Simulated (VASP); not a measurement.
# Ge2As (P4_2/mmc) in VASP: single point with PBE

Aim: the single point of Ge2As with PBE.

All numbers are computed with VASP 6.6.1; they aren't measurements. Logs are shortened: lines on timing, memory, paths and dates and some standing lists are left out, and cuts for length are marked.

**1. The cell of the first run**

It takes space group P4_2/mmc (No. 131, tetragonal). The conventional cell has a = 5.074 Å, b = 5.074 Å, c = 5.348 Å, α = 90.00°, β = 90.00°, γ = 90.00°. Within 3.3 Å of Ge (site symmetry m2m) lie 6 Ge at 2.48 to 3.20 Å and 2 As at 2.85 Å. As (site symmetry mmm) has 2 As at 2.67 Å and 4 Ge at 2.85 Å within 3.5 Å.

The cell was generated, and may not be a known phase.

**2. Single point, PBE**

File INCAR:

```
SYSTEM = Ge2As
  ALGO = Normal
  EDIFF = 1E-6
  ENCUT = 500
  GGA = PE
  GGA_COMPAT = .FALSE.
  ISIF = 2
  ISMEAR = 0
  LASPH = .TRUE.
  LCHARG = .FALSE.
  LREAL = .FALSE.
  LWAVE = .FALSE.
  NBANDS = 42
  NELM = 120
  PREC = Accurate
  SIGMA = 0.2
```

File KPOINTS:

```
k-points
0
G
  4 4 3
  0 0 0
```

File POSCAR:

```
Ge2As
1.0
    5.0744596098      0.0000000000      0.0000000000
    0.0000000000      5.0744596098      0.0000000000
    0.0000000000      0.0000000000      5.3480576172
Ge As
4 2
Direct
    0.7555073801      0.0000000000      0.0000000000
    0.2444926199      0.0000000000      0.0000000000
    0.0000000000      0.2444926199      0.5000000000
    0.0000000000      0.7555073801      0.5000000000
    0.5000000000      0.5000000000      0.0000000000
    0.5000000000      0.5000000000      0.5000000000
```

Potentials or basis: VASP PAW PBE potentials, release 64 (Ge_d, As).

Launch:

```console
$ cat potpaw_PBE.64/Ge_d/POTCAR potpaw_PBE.64/As/POTCAR > POTCAR
$ mpirun -np 1 vasp_std > vasp.out
```

OUTCAR:

```text
SYSTEM = Ge2As
   EDIFF = 1E-6
   ENCUT = 500
   GGA = PE
   ISIF = 2
   ISMEAR = 0
   LASPH = .TRUE.
   LREAL = .FALSE.
   NELM = 120
   PREC = Accurate

 ion  position               nearest neighbor table
   1  0.756  0.000  0.000-   2 2.48   2 2.59   5 2.85   5 2.85
   2  0.244  0.000  0.000-   1 2.48   1 2.59   5 2.85   5 2.85
   3  0.000  0.244  0.500-   4 2.48   4 2.59   6 2.85   6 2.85
   4  0.000  0.756  0.500-   3 2.48   3 2.59   6 2.85   6 2.85
   5  0.500  0.500  0.000-   6 2.67   6 2.67   1 2.85   2 2.85   1 2.85   2 2.85
   6  0.500  0.500  0.500-   5 2.67   5 2.67   3 2.85   4 2.85   3 2.85   4 2.85

  LATTYP: Found a simple tetragonal cell.
 ALAT       =     5.0744596098
 C/A-ratio  =     1.0539166785

  Lattice vectors:

 A1 = (   5.0744596098,   0.0000000000,   0.0000000000)
 A2 = (   0.0000000000,   5.0744596098,   0.0000000000)
 A3 = (   0.0000000000,   0.0000000000,   5.3480576172)

Analysis of symmetry for initial positions (statically):
=====================================================================
 Subroutine PRICEL returns:
 Original cell was already a primitive cell.

 Routine SETGRP: Setting up the symmetry group for a
 simple tetragonal supercell.

 Subroutine GETGRP returns: Found 16 space group operations
 (whereof  8 operations were pure point group operations)
 out of a pool of 16 trial point group operations.

The static configuration has the point symmetry D_2h.
 The point group associated with its full space group is D_4h.

Analysis of symmetry for dynamics (positions and initial velocities):
=====================================================================
 Subroutine PRICEL returns:
 Original cell was already a primitive cell.

 Routine SETGRP: Setting up the symmetry group for a
 simple tetragonal supercell.

 Subroutine GETGRP returns: Found 16 space group operations
 (whereof  8 operations were pure point group operations)
 out of a pool of 16 trial point group operations.

The dynamic configuration has the point symmetry D_2h.
 The point group associated with its full space group is D_4h.

 Subroutine INISYM returns: Found 16 space group operations
 (whereof  8 operations are pure point group operations),
 and found     1 'primitive' translations

----------------------------------------------------------------------------------------

                                     Primitive cell

  volume of cell :     137.7132

  direct lattice vectors                    reciprocal lattice vectors
     5.074459610  0.000000000  0.000000000     0.197065319  0.000000000  0.000000000
     0.000000000  5.074459610  0.000000000     0.000000000  0.197065319  0.000000000
     0.000000000  0.000000000  5.348057617     0.000000000  0.000000000  0.186983775

  length of vectors
     5.074459610  5.074459610  5.348057617     0.197065319  0.197065319  0.186983775

  position of ions in fractional coordinates (direct lattice)
     0.755507380  0.000000000  0.000000000
     0.244492620  0.000000000  0.000000000
     0.000000000  0.244492620  0.500000000
     0.000000000  0.755507380  0.500000000
     0.500000000  0.500000000  0.000000000
     0.500000000  0.500000000  0.500000000

  ion indices of the primitive-cell ions
   primitive index   ion index
                 1           1
                 2           2
                 3           3
                 4           4
                 5           5
                 6           6

----------------------------------------------------------------------------------------

 KPOINTS: k-points

Automatic generation of k-mesh.
 Grid dimensions read from file:
 generate k-points for:    4    4    3

 Generating k-lattice:

  Cartesian coordinates                     Fractional coordinates (reciprocal lattice)
     0.049266330  0.000000000  0.000000000     0.250000000  0.000000000  0.000000000
     0.000000000  0.049266330  0.000000000     0.000000000  0.250000000  0.000000000
     0.000000000  0.000000000  0.062327925     0.000000000  0.000000000  0.333333333

  Length of vectors
     0.049266330  0.049266330  0.062327925

  Shift w.r.t. Gamma in fractional coordinates (k-lattice)
     0.000000000  0.000000000  0.000000000

 Subroutine IBZKPT returns following result:
 ===========================================

 Found     12 irreducible k-points:

 Following reciprocal coordinates:
            Coordinates               Weight
  0.000000  0.000000  0.000000      1.000000
  0.250000  0.000000  0.000000      4.000000
  0.500000  0.000000  0.000000      2.000000
  0.250000  0.250000  0.000000      4.000000
  0.500000  0.250000  0.000000      4.000000
  0.500000  0.500000  0.000000      1.000000
  0.000000  0.000000  0.333333      2.000000
  0.250000  0.000000  0.333333      8.000000
  0.500000  0.000000  0.333333      4.000000
  0.250000  0.250000  0.333333      8.000000
  0.500000  0.250000  0.333333      8.000000
  0.500000  0.500000  0.333333      2.000000
   k-points           NKPTS =     12   k-points in BZ     NKDIM =     12   number of bands    NBANDS=     42
   number of dos      NEDOS =    301   number of ions     NIONS =      6
   total plane-waves  NPLWV =  64000
   dimension x,y,z NGX =    40 NGY =   40 NGZ =   40
   dimension x,y,z NGXF=    80 NGYF=   80 NGZF=   80
   ions per type =               4   2
   NGX,Y,Z   is equivalent  to a cutoff of  13.10, 13.10, 12.43 a.u.
   NGXF,Y,Z  is equivalent  to a cutoff of  26.21, 26.21, 24.87 a.u.
 SYSTEM =  Ge2As
   PREC   = accura    normal or accurate (medium, high low for compatibility)
   ISTART =      0    job   : 0-new  1-cont  2-samecut
   ICHARG =      2    charge: 1-file 2-atom 10-const
   ISPIN  =      1    spin polarized calculation?
   LNONCOLLINEAR =      F non collinear calculations
   LSORBIT =      F    spin-orbit coupling
   LASPH  =      T    aspherical Exc in radial PAW
   ENCUT  =  500.0 eV  36.75 Ry    6.06 a.u.   9.25  9.25  9.75*2*pi/ulx,y,z
   NELM   =    120;   NELMIN=  2; NELMDL= -5     # of ELM steps
   EDIFF  = 0.1E-05   stopping-criterion for ELM
   LREAL  =      F    real-space projection
   EDIFFG = 0.1E-04   stopping-criterion for IOM
   NSW    =      0    number of steps for IOM
   IBRION =     -1    ionic relax: 0-MD 1-quasi-New 2-CG
   NFREE  =      0    steps in history (QN), initial steepest desc. (CG)
   ISIF   =      2    stress and relaxation
   ISYM   =      2    0-nonsym 1-usesym 2-fastsym
   POTIM  = 0.5000    time-step for ionic-motion
   TEBEG  =    0.0;   TEEND  =   0.0 temperature during run
   PSTRESS=    0.0 pullay stress
   NELECT =      66.0000    total number of electrons
   NUPDOWN=      -1.0000    fix difference up-down
   EMIN   =  10.00;   EMAX   =-10.00  energy-range for DOS
   EFERMI =   0.00;   METHOD = LEGACY
   ISMEAR =     0;   SIGMA  =   0.20  broadening in eV -4-tet -1-fermi 0-gaus
   EFERMI_NEDOS =   21; number of points for ismear=-14 and -15
   IALGO  =     38    algorithm
   IMIX   =      4    mixing-type and parameters
     AMIX     =   0.40;   BMIX     =  1.00
     AMIX_MAG =   1.60;   BMIX_MAG =  1.00
  volume/ion in A,a.u.               =      22.95       154.89
  Fermi-wavevector in a.u.,A,eV,Ry     =   1.281143  2.421009 22.331612  1.641327
  Thomas-Fermi vector in A             =   2.413530
   LORBIT       =      0    0 simple, 1 ext, 2 COOP (PROOUT), +10 PAW based schemes
   GGA     = PE    functional components
   LHFCALC =     F    Hartree Fock is set to
   AEXX    =    0.0000 exact exchange contribution
   IVDW    =     0    specifies the selected vdW correction
   LEPSILON=     F    determine dielectric tensor
   LRPA    =     F    only Hartree local field effects (RPA)
 non-spin polarized calculation
 Gauss-broadening in eV      SIGMA  =   0.20
  energy-cutoff  :      500.00
  volume of cell :      137.71
 maximum number of plane-waves:      3516
 NGX is ok and might be reduce to    40

 number of electron      65.9999970 magnetization

 Free energy of the ion-electron system (eV)
  ---------------------------------------------------
  ext. energy  EPLUGINS =         0.00000000
  ---------------------------------------------------
  free energy    TOTEN  =       -24.82395175 eV

  energy without entropy =      -24.72173331  energy(sigma->0) =      -24.77284253

 E-fermi :   4.6797     XC(G=0):  -9.9795

 val. band max:        4.6666556931   @ k =   0.2500   0.0000   0.3333
 cond. band min:       4.6978891278   @ k =   0.2500   0.0000   0.3333
 fundamental gap:      0.0312334347
 Fermi energy:         4.6796720644

 k-point     1 :       0.0000    0.0000    0.0000
  band No.  band energies     occupation
      1     -20.1955      2.00000
      2     -20.1914      2.00000
      3     -20.0943      2.00000
      4     -20.0605      2.00000
      5     -20.0605      2.00000
      6     -20.0530      2.00000
[... 34 lines left out ...]
     41       8.7649      0.00000
     42      10.0726      0.00000

 k-point     2 :       0.2500    0.0000    0.0000
  band No.  band energies     occupation
      1     -20.1935      2.00000
      2     -20.1429      2.00000
      3     -20.0864      2.00000
      4     -20.0610      2.00000
      5     -20.0426      2.00000
      6     -20.0424      2.00000
[... 34 lines left out ...]
     41      10.5377      0.00000
     42      10.6336      0.00000

 k-point     3 :       0.5000    0.0000    0.0000
  band No.  band energies     occupation
      1     -20.1935      2.00000
      2     -20.0808      2.00000
      3     -20.0623      2.00000
      4     -20.0484      2.00000
      5     -20.0345      2.00000
      6     -20.0323      2.00000
[... 357 lines left out ...]
      4     -20.0437      2.00000
      5     -20.0385      2.00000
      6     -20.0361      2.00000
[... 34 lines left out ...]
     41       8.9058      0.00000
     42       9.2548      0.00000

 k-point    12 :       0.5000    0.5000    0.3333
  band No.  band energies     occupation
      1     -20.0521      2.00000
      2     -20.0520      2.00000
      3     -20.0388      2.00000
      4     -20.0388      2.00000
      5     -20.0335      2.00000
      6     -20.0287      2.00000
[... 34 lines left out ...]
     41       7.8871      0.00000
     42       8.3598      0.00000

------------------------ aborting loop because EDIFF is reached ----------------------------------------

  FORCE on cell =-STRESS in cart. coord.  units (eV):
  Direction    XX          YY          ZZ          XY          YZ          ZX
  --------------------------------------------------------------------------------------
  -------------------------------------------------------------------------------------
  Total        0.4011963      0.4011963     -0.0376844      0.0000000      0.0000000      0.0000000
  in kB        4.6675805      4.6675805     -0.4384266      0.0000000      0.0000000      0.0000000
  external PRESSURE =       2.9655782 kB  Pullay stress =       0.0000000 kB

 VOLUME and BASIS-vectors are now :
 -----------------------------------------------------------------------------
  energy-cutoff  :      500.00
  volume of cell :      137.71
      direct lattice vectors                 reciprocal lattice vectors
     5.074459610  0.000000000  0.000000000     0.197065319  0.000000000  0.000000000
     0.000000000  5.074459610  0.000000000     0.000000000  0.197065319  0.000000000
     0.000000000  0.000000000  5.348057617     0.000000000  0.000000000  0.186983775

 POSITION                                       TOTAL-FORCE (eV/Angst)
 -----------------------------------------------------------------------------------
      3.83379      0.00000      0.00000        -0.001931      0.000000      0.000000
      1.24067      0.00000      0.00000         0.001931      0.000000      0.000000
      0.00000      1.24067      2.67403         0.000000      0.001931      0.000000
      0.00000      3.83379      2.67403         0.000000     -0.001931      0.000000
      2.53723      2.53723      0.00000         0.000000      0.000000      0.000000
      2.53723      2.53723      2.67403         0.000000      0.000000      0.000000
 -----------------------------------------------------------------------------------
    total drift:                                0.000000      0.000000      0.000000

  FREE ENERGIE OF THE ION-ELECTRON SYSTEM (eV)
  ---------------------------------------------------
  free  energy   TOTEN  =       -24.8239517486 eV

  energy  without entropy=      -24.7217333114  energy(sigma->0) =      -24.77284253
```

Run time: 22 s. Hardware: 1 thread of Intel Xeon 8481C, shared host; peak memory 0.25 GiB.

What came out:

```
Free energy            : -24.8240 eV
Pressure               : 0.3 GPa
Band gap on the k mesh : zero (bands 33 and 34 overlap by 2.25 eV)
```

Caveat: the k points lie up to 0.39 Å⁻¹ apart, too coarse for converged energies and pressures of a metal.

The gap in the log of VASP goes by the Fermi energy; the results here count the filled bands.